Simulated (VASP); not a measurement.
Set up this calculation in VASP 6.6.1, as the native input.

| Item | Value |
| --- | --- |
| Task | single point |
| Functional | r2SCAN |
| Potentials or basis | VASP PAW PBE potentials, release 64 (Mg) |
| Cutoff | 660 eV |
| k mesh | 6 × 6 × 6 |
| Occupations | fermi-dirac, width 0.1 eV |
| Spin | no spin polarisation |
| Dipole correction | no |
| Further INCAR settings | ALGO = Normal; EDIFF = 1e-06; NBANDS = 9 |

Mg:

```
CELL_PARAMETERS angstrom
0.00000 3.44654 3.44654
3.44654 0.00000 3.44654
3.44654 3.44654 0.00000
ATOMIC_POSITIONS crystal
Mg 0.00000 0.00000 0.00000
Mg 0.25000 0.25000 0.25000
```

This isn't the form of Mg at room conditions, which is hcp.

One way to write it, as run:

POSCAR

```
Mg
1.0
    0.0000000000      3.4465410408      3.4465410408
    3.4465410408      0.0000000000      3.4465410408
    3.4465410408      3.4465410408      0.0000000000
Mg
2
Direct
    1.0000000000      1.0000000000      1.0000000000
    0.2500000000      0.2500000000      0.2500000000
```

INCAR.step1

```
  PREC = Accurate
  ENCUT = 660
  ISMEAR = -1
  SIGMA = 0.1
  LREAL = False
  LASPH = True
  NELM = 120
  NBANDS = 9
  GGA = PE
  ALGO = Normal
  EDIFF = 1E-5
  LWAVE = True
  LCHARG = False
  GGA_COMPAT = False
```

INCAR.step2

```
  PREC = Accurate
  ENCUT = 660
  EDIFF = 1E-6
  ISMEAR = -1
  SIGMA = 0.1
  LREAL = False
  LASPH = True
  NELM = 120
  ALGO = Normal
  ISIF = 2
  LWAVE = False
  LCHARG = False
  METAGGA = R2SCAN
  LMIXTAU = True
  NBANDS = 9
  ISTART = 1
  GGA_COMPAT = False
```

KPOINTS

```
Automatic mesh
0
Gamma
  6 6 6
```

Potentials or basis: VASP PAW PBE potentials, release 64 (Mg).

Launch:

```console
$ cat potpaw_PBE.64/Mg/POTCAR > POTCAR
$ cp INCAR.step1 INCAR
$ mpirun -np 1 vasp_std > vasp.out
$ cp INCAR.step2 INCAR
$ mpirun -np 1 vasp_std > vasp.out
```

It gave:

```
Pressure               : -0.1 GPa
Band gap on the k mesh : zero (bands 2 and 3 overlap by 3.83 eV)
```

Caveat: the PAW data sets were made with another functional, which shifts forces and pressure a little.

It took 2.3 min on 1 thread of Intel Xeon 8259CL, on a shared host, peak memory 0.28 GiB.
